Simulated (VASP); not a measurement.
# SiC (F-43m) in VASP: notebook

SiC is run at these levels: PBEsol; tasks: elastic constants.

All numbers are computed with VASP 6.6.1; they aren't measurements. Logs are shortened: lines on timing, memory, paths and dates and some standing lists are left out, and cuts for length are marked.

**1. The cell of the first run**

It takes space group F-43m (No. 216, cubic). The conventional cell has a = 4.332 Å, b = 4.332 Å, c = 4.332 Å, α = 90.00°, β = 90.00°, γ = 90.00°. Si (site symmetry -43m) has 4 C at 1.88 Å within 2.5 Å. C (site symmetry -43m) has 4 Si at 1.88 Å within 2.5 Å.

**2. Elastic constants, PBEsol**

Input file INCAR:

```
PREC = Accurate
ENCUT = 600
EDIFF = 1E-8
ISMEAR = 0
SIGMA = 0.01
LREAL = False
LASPH = True
NELM = 80
ALGO = Normal
ISIF = 3
LWAVE = False
LCHARG = False
GGA = PS
NBANDS = 11
IBRION = 6
NFREE = 2
POTIM = 0.015
NSW = 1
```

Input file KPOINTS:

```
regular mesh
0
Gamma
  10 10 10
```

Input file POSCAR:

```
SiC
1.0
    0.0000000000      2.1658123408      2.1658123408
    2.1658123408      0.0000000000      2.1658123408
    2.1658123408      2.1658123408      0.0000000000
Si C
1 1
Direct
    0.0000000000      0.0000000000      0.0000000000
    0.7500000000      0.7500000000      0.7500000000
```

Potentials or basis: VASP PAW PBE potentials, release 64 (Si, C).

Run with:

```bash
$ cat potpaw_PBE.64/Si/POTCAR potpaw_PBE.64/C/POTCAR > POTCAR
$ mpirun -np 1 vasp_std > vasp.out
```

OUTCAR:

```text
PREC = Accurate
   ENCUT = 600
   EDIFF = 1E-8
   ISMEAR = 0
   LREAL = False
   LASPH = True
   NELM = 80
   ISIF = 3
   GGA = PS
   IBRION = 6
   NFREE = 2
   POTIM = 0.015
   NSW = 1

 ion  position               nearest neighbor table
   1  0.000  0.000  0.000-   2 1.88   2 1.88   2 1.88   2 1.88
   2  0.750  0.750  0.750-   1 1.88   1 1.88   1 1.88   1 1.88

  LATTYP: Found a face centered cubic cell.
 ALAT       =     4.3316246816

  Lattice vectors:

 A1 = (   0.0000000000,   2.1658123408,   2.1658123408)
 A2 = (   2.1658123408,   0.0000000000,   2.1658123408)
 A3 = (   2.1658123408,   2.1658123408,   0.0000000000)

Analysis of symmetry for initial positions (statically):
=====================================================================
 Subroutine PRICEL returns:
 Original cell was already a primitive cell.

 Routine SETGRP: Setting up the symmetry group for a
 face centered cubic supercell.

 Subroutine GETGRP returns: Found 24 space group operations
 (whereof 24 operations were pure point group operations)
 out of a pool of 48 trial point group operations.

The static configuration has the point symmetry T_d .

Analysis of symmetry for dynamics (positions and initial velocities):
=====================================================================
 Subroutine PRICEL returns:
 Original cell was already a primitive cell.

 Routine SETGRP: Setting up the symmetry group for a
 face centered cubic supercell.

 Subroutine GETGRP returns: Found 24 space group operations
 (whereof 24 operations were pure point group operations)
 out of a pool of 48 trial point group operations.

The dynamic configuration has the point symmetry T_d .

 Subroutine INISYM returns: Found 24 space group operations
 (whereof 24 operations are pure point group operations),
 and found     1 'primitive' translations

----------------------------------------------------------------------------------------

                                     Primitive cell

  volume of cell :      20.3185

  direct lattice vectors                    reciprocal lattice vectors
     0.000000000  2.165812341  2.165812341    -0.230860260  0.230860260  0.230860260
     2.165812341  0.000000000  2.165812341     0.230860260 -0.230860260  0.230860260
     2.165812341  2.165812341  0.000000000     0.230860260  0.230860260 -0.230860260

  length of vectors
     3.062921186  3.062921186  3.062921186     0.399861700  0.399861700  0.399861700

  position of ions in fractional coordinates (direct lattice)
     0.000000000  0.000000000  0.000000000
     0.750000000  0.750000000  0.750000000

  ion indices of the primitive-cell ions
   primitive index   ion index
                 1           1
                 2           2

----------------------------------------------------------------------------------------

 KPOINTS: regular mesh

Automatic generation of k-mesh.
 Grid dimensions read from file:
 generate k-points for:   10   10   10

 Generating k-lattice:

  Cartesian coordinates                     Fractional coordinates (reciprocal lattice)
    -0.023086026  0.023086026  0.023086026     0.100000000  0.000000000  0.000000000
     0.023086026 -0.023086026  0.023086026     0.000000000  0.100000000  0.000000000
     0.023086026  0.023086026 -0.023086026     0.000000000  0.000000000  0.100000000

  Length of vectors
[... 109 lines left out ...]
  Direction    XX          YY          ZZ          XY          YZ          ZX
  --------------------------------------------------------------------------------------
  -------------------------------------------------------------------------------------
  Total        0.5350947      0.5350947      0.5350947     -0.0000000      0.0000000      0.0000000
  in kB       42.1938125     42.1938125     42.1938125     -0.0000000      0.0000000      0.0000000
  external PRESSURE =      42.1938125 kB  Pullay stress =       0.0000000 kB
[... 89 lines left out ...]
  FREE ENERGIE OF THE ION-ELECTRON SYSTEM (eV)
  ---------------------------------------------------
  free  energy   TOTEN  =       -15.8970379545 eV

  energy  without entropy=      -15.8970379545  energy(sigma->0) =      -15.89703795

[... ionic steps 4 to 14 ...]

--------------------------------------- Ionic step       15  -------------------------------------------

 number of electron       8.0000000 magnetization

------------------------ aborting loop because EDIFF is reached ----------------------------------------
[... 67 lines left out ...]
--------------------------------------- Ionic step       17  -------------------------------------------

 number of electron       8.0000000 magnetization

 Free energy of the ion-electron system (eV)
  ---------------------------------------------------
  ext. energy  EPLUGINS =         0.00000000
  ---------------------------------------------------
  free energy    TOTEN  =       -15.90861744 eV

  energy without entropy =      -15.90861744  energy(sigma->0) =      -15.90861744

 E-fermi :   8.4477     XC(G=0): -11.5834

 val. band max:        8.3323227174   @ k =   0.0000   0.0000   0.0000
 cond. band min:       9.4785411511   @ k =   0.5000   0.5000   0.0000
 fundamental gap:      1.1462184338
 Fermi energy:         8.4476782338

 k-point     1 :       0.0000    0.0000    0.0000
  band No.  band energies     occupation
      1      -7.3064      2.00000
      2       8.1900      2.00000
      3       8.2623      2.00000
      4       8.3323      2.00000
      5      14.6597      0.00000
      6      15.6036      0.00000
      7      15.6312      0.00000
      8      15.6606      0.00000
      9      22.8255      0.00000
     10      22.8257      0.00000
     11      24.8069      0.00000
[... 309 lines left out ...]
 k-point    24 :       0.4000    0.3000    0.0000
  band No.  band energies     occupation
      1      -4.1003      2.00000
      2       2.6748      2.00000
      3       5.0158      2.00000
      4       5.5890      2.00000
      5      11.0361      0.00000
      6      13.8458      0.00000
      7      20.0067      0.00000
      8      20.2759      0.00000
      9      22.1742      0.00000
     10      26.4752      0.00000
     11      29.6569      0.00000

 [... further k-points ...]

------------------------ aborting loop because EDIFF is reached ----------------------------------------

  FORCE on cell =-STRESS in cart. coord.  units (eV):
  Direction    XX          YY          ZZ          XY          YZ          ZX
  --------------------------------------------------------------------------------------
  -------------------------------------------------------------------------------------
  Total        0.5346729      0.5405820      0.5405820      0.0000000     -0.1436148      0.0000000
  in kB       42.1605527     42.6265007     42.6265007      0.0000000    -11.3244527      0.0000000
  external PRESSURE =      42.4711847 kB  Pullay stress =       0.0000000 kB
[... 17 lines left out ...]
  FREE ENERGIE OF THE ION-ELECTRON SYSTEM (eV)
  ---------------------------------------------------
  free  energy   TOTEN  =       -15.9086174389 eV

  energy  without entropy=      -15.9086174389  energy(sigma->0) =      -15.90861744

 INTERNAL STRAIN TENSORS FROM STRAINED CELLS
 ============================================

 INTERNAL STRAIN TENSOR FOR ION    1 for displacements in x,y,z  (eV/Angst):
          X           Y           Z          XY          YZ          ZX
  --------------------------------------------------------------------------------
  x     0.00000     0.00000    -0.00000    -0.00000    -9.55882    -0.00000
  y     0.00000    -0.00000    -0.00000     0.00000    -0.00000    -9.55886
  z    -0.00000     0.00000    -0.00000    -9.55880    -0.00000    -0.00000

 INTERNAL STRAIN TENSORS FROM DISPLACED ATOMS
 ============================================

 INTERNAL STRAIN TENSOR FOR ION    1 for displacements in x,y,z  (eV/Angst):
          X           Y           Z          XY          YZ          ZX
  --------------------------------------------------------------------------------
  x     0.00000     0.00000     0.00000     0.00000    -9.55469     0.00000
  y     0.00000    -0.00000     0.00000     0.00000     0.00000    -9.55469
  z     0.00000     0.00000     0.00000    -9.55469     0.00000     0.00000

 INTERNAL STRAIN TENSOR FOR ION    2 for displacements in x,y,z  (eV/Angst):
          X           Y           Z          XY          YZ          ZX
  --------------------------------------------------------------------------------
  x     0.00000    -0.00000    -0.00000     0.00000     9.56452     0.00000
  y    -0.00000     0.00000    -0.00000     0.00000     0.00000     9.56452
  z    -0.00000    -0.00000     0.00000     9.56452     0.00000     0.00000

 Eigenvectors and eigenvalues of the dynamical matrix
 ----------------------------------------------------

   1 f  =   24.081790 THz   151.310352 2PiTHz  803.282065 cm-1    99.594238 meV
             X         Y         Z           dx          dy          dz
      0.000000  0.000000  0.000000     0.547301   -0.000000    0.000000
      3.248719  3.248719  3.248719    -0.836936    0.000000    0.000000
[... 21 lines left out ...]
   6 f/i=    0.000473 THz     0.002971 2PiTHz    0.015774 cm-1     0.001956 meV
             X         Y         Z           dx          dy          dz
      0.000000  0.000000  0.000000     0.302173    0.742653   -0.240042
      3.248719  3.248719  3.248719     0.197601    0.485646   -0.156972

--------------------------------------------------------------------------------------------------------

 ELASTIC MODULI CONTR FROM IONIC RELAXATION (kBar)
 Direction    XX          YY          ZZ          XY          YZ          ZX
 --------------------------------------------------------------------------------
 XX          -0.0000     -0.0000     -0.0000      0.0000      0.0000      0.0000
 YY          -0.0000     -0.0000     -0.0000      0.0000      0.0000     -0.0000
 ZZ          -0.0000     -0.0000     -0.0000      0.0000      0.0000      0.0000
 XY           0.0000      0.0000      0.0000   -360.9748      0.0000     -0.0000
 YZ           0.0000      0.0000      0.0000      0.0000   -360.9748     -0.0000
 ZX           0.0000     -0.0000      0.0000     -0.0000     -0.0000   -360.9748
 --------------------------------------------------------------------------------

 TOTAL ELASTIC MODULI (kBar)
 Direction    XX          YY          ZZ          XY          YZ          ZX
 --------------------------------------------------------------------------------
 XX        4007.6834   1486.6265   1486.6265      0.0000      0.0000      0.0000
 YY        1486.6265   4007.6834   1486.6265      0.0000      0.0000     -0.0000
 ZZ        1486.6265   1486.6265   4007.6834      0.0000      0.0000      0.0000
 XY           0.0000      0.0000      0.0000   2511.3573      0.0000     -0.0000
 YZ           0.0000      0.0000      0.0000      0.0000   2511.3573     -0.0000
 ZX           0.0000     -0.0000      0.0000     -0.0000     -0.0000   2511.3573
 --------------------------------------------------------------------------------
```

It took 2 min on 1 thread of Intel Xeon 6975P-C (Granite Rapids), shared host; peak memory 0.25 GiB.

Results:

| Quantity | Value |
| --- | --- |
| Elastic constants C11, C12, C44 | 405, 153, 251 GPa |
| Voigt bulk modulus | 237 GPa |
| Highest phonon frequency at Γ, LO-TO splitting left out | 803 cm⁻¹ |

Phonon frequencies in cm⁻¹ (negative: imaginary):
```
              q point        frequencies
(0.000, 0.000, 0.000)  0 0 0 803 803 803
```

Elastic tensor in Voigt notation (GPa, in the Cartesian axes of the cell as first typed):
```
405 153 153   0   0   0
153 405 153   0   0   0
153 153 405   0   0   0
  0   0   0 251   0   0
  0   0   0   0 251   0
  0   0   0   0   0 251
```

Clamped-ion elastic tensor (GPa):
```
405 153 153   0   0   0
153 405 153   0   0   0
153 153 405   0   0   0
  0   0   0 287   0   0
  0   0   0   0 287   0
  0   0   0   0   0 287
```

Note on the elastic constants: the cell is under a pressure of 4.2 GPa, the mean of the first three numbers on OUTCAR's first "in kB" line. By the convention of its IBRION = 6 tables, VASP leaves the pressure out of the nine constants of the upper-left block (C11, C12, …, C33). The slopes of stress against strain, which give the moduli and decide stability, include it. So 4.2 GPa was added to those nine, and the others, such as C44, are unchanged. That makes C11 405 GPa in place of 401, and the Voigt bulk modulus 237 GPa in place of 233. The table in the OUTCAR excerpt is as VASP printed it.

Caveat: the cell is under stress, which shifts elastic constants; the PAW data sets were made with another functional, which shifts forces and pressure a little.

**3. Elastic constants, PBEsol**

This run uses another cell than the first one, of 10.25 Å³/atom, 1.009 times its volume.

INCAR, as its differences from that of step 2:

```diff
@@ -7,3 +7,3 @@
 LASPH = True
-NELM = 80
+NELM = 60
 ALGO = Normal
@@ -11,3 +11,3 @@
 LWAVE = False
-LCHARG = False
+LCHARG = True
 GGA = PS
```

KPOINTS is that of step 2.

Input file POSCAR:

```
SiC
1.0
    0.0000000000      2.1720359107      2.1720359107
    2.1720359107      0.0000000000      2.1720359107
    2.1720359107      2.1720359107      0.0000000000
Si C
1 1
Direct
    0.0000000000      0.0000000000      0.0000000000
    0.7500000000      0.7500000000      0.7500000000
```

Potentials or basis: VASP PAW PBE potentials, release 64 (Si, C).

Run with:

```bash
$ cat potpaw_PBE.64/Si/POTCAR potpaw_PBE.64/C/POTCAR > POTCAR
$ mpirun -np 1 vasp_std > vasp.out
```

Wall time 4.2 min (1 thread of Intel Xeon 6975P-C (Granite Rapids), shared host); peak memory 0.26 GiB.

The run converged. Its results:

- Elastic constants C11, C12, C44: 397, 145, 248 GPa
- Voigt bulk modulus: 229 GPa
- Highest phonon frequency at Γ, LO-TO splitting left out: 796 cm⁻¹

Phonon frequencies in cm⁻¹ (negative: imaginary):
```csv
q point,frequencies
"(0.000, 0.000, 0.000)",0 0 0 796 796 796
```

Elastic tensor in Voigt notation (GPa, in the Cartesian axes of the cell as first typed):
```
397 145 145   0   0   0
145 397 145   0   0   0
145 145 397   0   0   0
  0   0   0 248   0   0
  0   0   0   0 248   0
  0   0   0   0   0 248
```

Clamped-ion elastic tensor (GPa):
```
397 145 145   0   0   0
145 397 145   0   0   0
145 145 397   0   0   0
  0   0   0 281   0   0
  0   0   0   0 281   0
  0   0   0   0   0 281
```

Note on the elastic constants: here the cell is under a pressure of 2.2 GPa, so 2.2 GPa was added to the nine constants of the upper-left block (C11, C12, …, C33). That makes C11 397 GPa in place of 395, and the Voigt bulk modulus 229 GPa in place of 227.

Caveat: the cell is under stress, which shifts elastic constants; the PAW data sets were made with another functional, which shifts forces and pressure a little.
